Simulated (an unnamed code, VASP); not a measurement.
**TaGe2 in VASP and in the unnamed code**

```
Ta Ge
1.0
     4.01733    0.00000    0.00000
    -2.00866    3.47911    0.00000
     0.00000    0.00000   18.00000
Ta Ge
1 2
Cartesian
  0.0000 0.0000 9.0000
  2.0087 1.1597 10.7113
  0.0000 2.3194 7.2887
```

Change from the starting cell: species swapped into a sheet of the EuAs2 type.

Alike in both runs: task single point; functional PBE; k mesh 6 × 6 × 1; occupations gaussian, width 0.1 eV; no spin polarisation.

|  | VASP | unnamed code |
| --- | --- | --- |
| version | VASP 6.6.1 | unnamed code |
| potentials or method | VASP PAW PBE potentials, release 64 (Ta_pv, Ge_d), cutoff 410 eV | scalar-relativistic, plane waves, PAW |
| valence electrons in the cell | 39 | 41 |

The unnamed code gave:

* gap on the k mesh at the Fermi level (eV): none
* rms of the force components (eV/Å): 0.919

Estimate VASP's values.

gap on the k mesh at the Fermi level (eV): none; rms of the force components (eV/Å): 0.916.

Atom by atom the forces differ by 0.002 eV/Å (rms over components). A gap of «none» marks a metal or a gap that the smearing closes. With one functional, cell and mesh, what is left measures potentials, basis and numerics. VASP's potentials hold 39 valence electrons a cell and the unnamed code's 41, so a difference there can come from the potentials and not from the codes. The unnamed code's warnings: slab cell height set, structure snapped to symmetry.

Spin-orbit coupling is off throughout.

Cost of the runs:

|  | VASP | unnamed code |
| --- | --- | --- |
| wall time | not given | 11 s |
| run on | 1 core | 1 thread |
| processor | Intel Xeon 6975P-C (Granite Rapids) | Arm Neoverse N1 |
| launch command | `mpirun -np 1 vasp_std > vasp.out` | `dft run input.yaml --threads 1 --pin off --max-ram 2048MiB --backend cpu --events-out ev --progress --plain --runs-dir out` |

Each time is that of a single run on a shared host, so it is rough. A time includes anything else that the run computed. The unnamed code was a development build.
